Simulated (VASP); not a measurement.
# Cs2Rb3 (Pm-3m) in VASP: further runs

The runs below take Cs2Rb3 through single point, with PBE.

Everything below comes from runs of VASP 6.6.1. Logs are shortened: lines on timing, memory, paths and dates and some standing lists are left out, and cuts for length are marked.

## Step 1: The cell of the first run

Symmetry: Pm-3m, No. 221, cubic system. Conventional cell: a = 5.253 Å, b = 5.253 Å, c = 5.253 Å, α = 90.00°, β = 90.00°, γ = 90.00°. Within 4.9 Å of Cs (site symmetry m-3m) lie 12 Rb at 3.71 Å and 8 Cs at 4.55 Å. Within 3.5 Å of Cs (site symmetry m-3m) lie 6 Rb at 2.63 Å. Rb (site symmetry 4/mmm) has 2 Cs at 2.63 Å within 3.5 Å.

The cell was generated, and may not be a known phase.

## Step 2: Single point, PBE

INCAR reads:

```
SYSTEM = Cs2Rb3
  ALGO = Normal
  EDIFF = 1E-7
  ENCUT = 520
  GGA = PE
  ISIF = 2
  ISMEAR = 0
  LASPH = .True.
  LCHARG = .False.
  LREAL = .False.
  LWAVE = .False.
  NBANDS = 30
  NELM = 60
  PREC = Accurate
  SIGMA = 0.1
```

KPOINTS reads:

```
k-points
0
Gamma
  4 4 4
  0 0 0
```

POSCAR reads:

```
Cs2Rb3
1.0
    5.2533096300      0.0000000000      0.0000000000
    0.0000000000      5.2533096300      0.0000000000
    0.0000000000      0.0000000000      5.2533096300
Cs Rb
2 3
Direct
    0.0000000000      0.0000000000      0.0000000000
    0.5000000000      0.5000000000      0.5000000000
    0.0000000000      0.5000000000      0.5000000000
    0.5000000000      0.0000000000      0.5000000000
    0.5000000000      0.5000000000      0.0000000000
```

Potentials or basis: VASP PAW PBE potentials, release 64 (Cs_sv, Rb_sv).

The run is started by

```
> cat potpaw_PBE.64/Cs_sv/POTCAR potpaw_PBE.64/Rb_sv/POTCAR > POTCAR
> mpirun -np 1 vasp_std > vasp.out
```

OUTCAR:

```text
SYSTEM = Cs2Rb3
   EDIFF = 1E-7
   ENCUT = 520
   GGA = PE
   ISIF = 2
   ISMEAR = 0
   LASPH = .True.
   LREAL = .False.
   NELM = 60
   PREC = Accurate

 ion  position               nearest neighbor table
   1  0.000  0.000  0.000-   3 3.71   4 3.71   5 3.71   3 3.71   4 3.71   3 3.71   5 3.71   3 3.71
                             4 3.71   5 3.71   4 3.71   5 3.71
   2  0.500  0.500  0.500-   3 2.63   4 2.63   5 2.63   5 2.63   4 2.63   3 2.63
   3  0.000  0.500  0.500-   2 2.63   2 2.63   4 3.71   5 3.71   1 3.71   5 3.71   1 3.71   4 3.71
                             1 3.71   1 3.71   4 3.71   5 3.71   5 3.71   4 3.71
   4  0.500  0.000  0.500-   2 2.63   2 2.63   3 3.71   5 3.71   1 3.71   5 3.71   1 3.71   3 3.71
                             5 3.71   5 3.71   1 3.71   3 3.71   1 3.71   3 3.71
   5  0.500  0.500  0.000-   2 2.63   2 2.63   3 3.71   4 3.71   1 3.71   3 3.71   4 3.71   1 3.71
                             4 3.71   4 3.71   1 3.71   3 3.71   3 3.71   1 3.71

  LATTYP: Found a simple cubic cell.
 ALAT       =     5.2533096300

  Lattice vectors:

 A1 = (   5.2533096300,   0.0000000000,   0.0000000000)
 A2 = (   0.0000000000,   5.2533096300,   0.0000000000)
 A3 = (   0.0000000000,   0.0000000000,   5.2533096300)

Analysis of symmetry for initial positions (statically):
=====================================================================
 Subroutine PRICEL returns:
 Original cell was already a primitive cell.

 Routine SETGRP: Setting up the symmetry group for a
 simple cubic supercell.

 Subroutine GETGRP returns: Found 48 space group operations
 (whereof 48 operations were pure point group operations)
 out of a pool of 48 trial point group operations.

The static configuration has the point symmetry O_h .

Analysis of symmetry for dynamics (positions and initial velocities):
=====================================================================
 Subroutine PRICEL returns:
 Original cell was already a primitive cell.

 Routine SETGRP: Setting up the symmetry group for a
 simple cubic supercell.

 Subroutine GETGRP returns: Found 48 space group operations
 (whereof 48 operations were pure point group operations)
 out of a pool of 48 trial point group operations.

The dynamic configuration has the point symmetry O_h .

 Subroutine INISYM returns: Found 48 space group operations
 (whereof 48 operations are pure point group operations),
 and found     1 'primitive' translations

----------------------------------------------------------------------------------------
[... 86 lines left out ...]
   EDIFFG = 0.1E-05   stopping-criterion for IOM
   NSW    =      0    number of steps for IOM
   IBRION =     -1    ionic relax: 0-MD 1-quasi-New 2-CG
   NFREE  =      0    steps in history (QN), initial steepest desc. (CG)
   ISIF   =      2    stress and relaxation
   ISYM   =      2    0-nonsym 1-usesym 2-fastsym
   POTIM  = 0.5000    time-step for ionic-motion
   TEBEG  =    0.0;   TEEND  =   0.0 temperature during run
   PSTRESS=    0.0 pullay stress
   NELECT =      45.0000    total number of electrons
   NUPDOWN=      -1.0000    fix difference up-down
   EMIN   =  10.00;   EMAX   =-10.00  energy-range for DOS
   EFERMI =   0.00;   METHOD = LEGACY
   ISMEAR =     0;   SIGMA  =   0.10  broadening in eV -4-tet -1-fermi 0-gaus
   EFERMI_NEDOS =   21; number of points for ismear=-14 and -15
   IALGO  =     38    algorithm
   IMIX   =      4    mixing-type and parameters
     AMIX     =   0.40;   BMIX     =  1.00
     AMIX_MAG =   1.60;   BMIX_MAG =  1.00
  volume/ion in A,a.u.               =      29.00       195.67
  Fermi-wavevector in a.u.,A,eV,Ry     =   1.108441  2.094650 16.716689  1.228642
  Thomas-Fermi vector in A             =   2.244968
   LORBIT       =      0    0 simple, 1 ext, 2 COOP (PROOUT), +10 PAW based schemes
   GGA     = PE    functional components
   LHFCALC =     F    Hartree Fock is set to
   AEXX    =    0.0000 exact exchange contribution
   IVDW    =     0    specifies the selected vdW correction
   LEPSILON=     F    determine dielectric tensor
   LRPA    =     F    only Hartree local field effects (RPA)
 non-spin polarized calculation
 Gauss-broadening in eV      SIGMA  =   0.10
  energy-cutoff  :      520.00
  volume of cell :      144.98
 maximum number of plane-waves:      3948
 NGX is ok and might be reduce to    40

 number of electron      44.9999993 magnetization

 Free energy of the ion-electron system (eV)
  ---------------------------------------------------
  ext. energy  EPLUGINS =         0.00000000
  ---------------------------------------------------
  free energy    TOTEN  =        10.07881527 eV

  energy without entropy =       10.11362717  energy(sigma->0) =       10.09622122

 E-fermi :   5.1463     XC(G=0):  -9.5740

 val. band max:        5.1111534935   @ k =   0.5000   0.5000   0.5000
 cond. band min:       5.1472329503   @ k =   0.5000   0.2500   0.0000
 fundamental gap:      0.0360794568
 Fermi energy:         5.1463401762

 k-point     1 :       0.0000    0.0000    0.0000
  band No.  band energies     occupation
      1     -24.4749      2.00000
      2     -23.8740      2.00000
      3     -23.8740      2.00000
      4     -18.5787      2.00000
      5     -18.4547      2.00000
      6     -11.0402      2.00000
[... 319 lines left out ...]
     29       8.1079      0.00000
     30       8.1079      0.00000

------------------------ aborting loop because EDIFF is reached ----------------------------------------

  FORCE on cell =-STRESS in cart. coord.  units (eV):
  Direction    XX          YY          ZZ          XY          YZ          ZX
  --------------------------------------------------------------------------------------
  -------------------------------------------------------------------------------------
  Total       29.5611784     29.5611784     29.5611784     -0.0000000     -0.0000000     -0.0000000
  in kB      326.6881095    326.6881095    326.6881095     -0.0000000     -0.0000000     -0.0000000
  external PRESSURE =     326.6881095 kB  Pullay stress =       0.0000000 kB

 VOLUME and BASIS-vectors are now :
 -----------------------------------------------------------------------------
  energy-cutoff  :      520.00
  volume of cell :      144.98
      direct lattice vectors                 reciprocal lattice vectors
     5.253309630  0.000000000  0.000000000     0.190356189  0.000000000  0.000000000
     0.000000000  5.253309630  0.000000000     0.000000000  0.190356189  0.000000000
     0.000000000  0.000000000  5.253309630     0.000000000  0.000000000  0.190356189

 POSITION                                       TOTAL-FORCE (eV/Angst)
 -----------------------------------------------------------------------------------
      0.00000      0.00000      0.00000         0.000000      0.000000      0.000000
      2.62665      2.62665      2.62665         0.000000      0.000000      0.000000
      0.00000      2.62665      2.62665         0.000000      0.000000      0.000000
      2.62665      0.00000      2.62665         0.000000      0.000000      0.000000
      2.62665      2.62665      0.00000         0.000000      0.000000      0.000000
 -----------------------------------------------------------------------------------
    total drift:                                0.000000     -0.000000     -0.000000

  FREE ENERGIE OF THE ION-ELECTRON SYSTEM (eV)
  ---------------------------------------------------
  free  energy   TOTEN  =        10.0788152676 eV

  energy  without entropy=       10.1136271704  energy(sigma->0) =       10.09622122
```

Wall time 32 s (1 thread of Intel Xeon Platinum 8559C (Emerald Rapids), shared host); peak memory 0.25 GiB.

Results:

```
Free energy            : 10.0788 eV
Pressure               : 32.7 GPa
Band gap on the k mesh : zero (an odd number of electrons rules out a gap without spin polarisation)
```

Levels at points of the mesh, in eV from the Fermi level:
| k point | band 19 | band 20 | band 21 | band 22 | band 23 | band 24 | band 25 | band 26 |
| --- | --- | --- | --- | --- | --- | --- | --- | --- |
| (0.00, 0.00, 0.00) | -7.30 | -7.30 | -2.15 | -1.46 | -1.46 | -1.46 | -1.00 | -1.00 |
| (0.50, 0.00, 0.00) | -7.44 | -7.44 | -1.03 | -0.57 | 0.20 | 0.20 | 0.51 | 0.51 |
| (0.50, 0.50, 0.00) | -10.55 | -7.57 | 0.28 | 0.28 | 0.53 | 0.81 | 1.49 | 1.49 |
| (0.50, 0.50, 0.50) | -10.41 | -10.41 | -0.04 | -0.04 | -0.04 | 0.21 | 2.75 | 2.75 |

Caveat: the cell stands under pressure; spin-orbit coupling is left out, which moves the levels of the heavy elements.

## Step 3: Single point, PBE

This run uses another cell than the first one, of 123.96 Å³/atom.

INCAR reads:

```
PREC = Accurate
ENCUT = 520
EDIFF = 1E-6
ISMEAR = 0
SIGMA = 0.1
LREAL = F
LASPH = T
NELM = 80
ALGO = Fast
ISIF = 2
LWAVE = F
LCHARG = F
GGA = PE
NBANDS = 30
```

KPOINTS reads:

```
regular mesh
0
Gamma
  4 4 4
```

POSCAR, as its differences from that of step 2:

```diff
@@ -2,5 +2,5 @@
 1.0
-    5.2533096300      0.0000000000      0.0000000000
-    0.0000000000      5.2533096300      0.0000000000
-    0.0000000000      0.0000000000      5.2533096300
+    8.5262087881      0.0000000000      0.0000000000
+    0.0000000000      8.5262087881      0.0000000000
+    0.0000000000      0.0000000000      8.5262087881
 Cs Rb
```

Potentials or basis: VASP PAW PBE potentials, release 64 (Cs_sv, Rb_sv).

The run is started by

```
> cat potpaw_PBE.64/Cs_sv/POTCAR potpaw_PBE.64/Rb_sv/POTCAR > POTCAR
> mpirun -np 1 vasp_std > vasp.out
```

Run time: 2.5 min. Hardware: 1 thread of Intel Xeon Platinum 8559C (Emerald Rapids), shared host; peak memory 0.65 GiB.

Results (log left out):

```yaml
Free_energy: -3.5687 eV
Pressure: 0.0 GPa
Band_gap_on_the_k_mesh: zero (an odd number of electrons rules out a gap without spin polarisation)
```

Levels at points of the mesh, in eV from the Fermi level:
| k point | band 19 | band 20 | band 21 | band 22 | band 23 | band 24 | band 25 | band 26 |
| --- | --- | --- | --- | --- | --- | --- | --- | --- |
| (0.00, 0.00, 0.00) | -10.78 | -10.78 | -1.63 | 0.27 | 0.27 | 0.58 | 0.86 | 0.86 |
| (0.50, 0.00, 0.00) | -10.78 | -10.78 | -1.17 | -0.77 | 0.63 | 0.77 | 0.77 | 0.99 |
| (0.50, 0.50, 0.00) | -10.78 | -10.78 | -0.74 | -0.31 | -0.31 | -0.20 | 0.82 | 0.82 |
| (0.50, 0.50, 0.50) | -10.78 | -10.78 | -0.07 | -0.07 | -0.07 | -0.04 | 0.32 | 0.32 |

Caveat: spin-orbit coupling is left out, which moves the levels of the heavy elements.

The gap in the log of VASP goes by the Fermi energy; the results here count the filled bands.